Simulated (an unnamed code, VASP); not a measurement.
Bi2Se3 in VASP and in the unnamed code

```
Bi Se
1.0
     4.15655    0.00000    0.00000
    -2.07827    3.59967    0.00000
     0.00000    0.00000   10.64176
Bi Se
2 3
Direct
  0.00000 0.00000 0.66513
  0.00000 0.00000 0.28502
  0.66667 0.33333 0.13853
  0.33333 0.66667 0.81489
  0.33333 0.66667 0.47143
```

Change from the starting cell: species swapped into the B2Pt3 type (Cm, No. 8).

Alike in both runs: task relaxation of cell and atoms; functional PBE; k mesh 6 × 6 × 4; occupations gaussian, width 0.02 eV; no spin polarisation.

|  | VASP | unnamed code |
| --- | --- | --- |
| version | VASP 6.6.1 | unnamed code |
| potentials or method | VASP PAW PBE potentials, release 64 (Bi_d, Se) | scalar-relativistic, plane waves, PAW |
| plane-wave cutoff (eV) | 500 | 420 |
| valence electrons in the cell | 48 | 78 |

```tsv
	VASP	unnamed code	unnamed code less VASP
gap on the k mesh at the Fermi level, each at its own relaxed structure (eV)	0.82	0.80	-0.026
relaxed volume (Å³/atom)	31.95	31.61	-0.337
relaxed length of the cell vector where the two differ most in proportion (Å)	10.796	10.670	-0.1266
```

VASP's potentials hold 48 valence electrons a cell and the unnamed code's 78, so a difference there can come from the potentials and not from the codes.

Neither program's run includes spin-orbit coupling.

Cost of the runs:

|  | VASP | unnamed code |
| --- | --- | --- |
| wall time | not given | 98 s |
| run on | 1 core | 1 thread |
| processor | virtual AMD Turin | Arm Neoverse V1 |
| launch command | `mpirun -np 1 vasp_std > vasp.out` | `dft run input.yaml --threads 1 --pin off --max-ram 2560MiB --backend cpu --events-out ev --progress --plain --runs-dir out` |

Each run was timed once on a shared host, so it is rough. The unnamed code's time covers its whole relaxation, of 5 steps. The unnamed code was a development build.
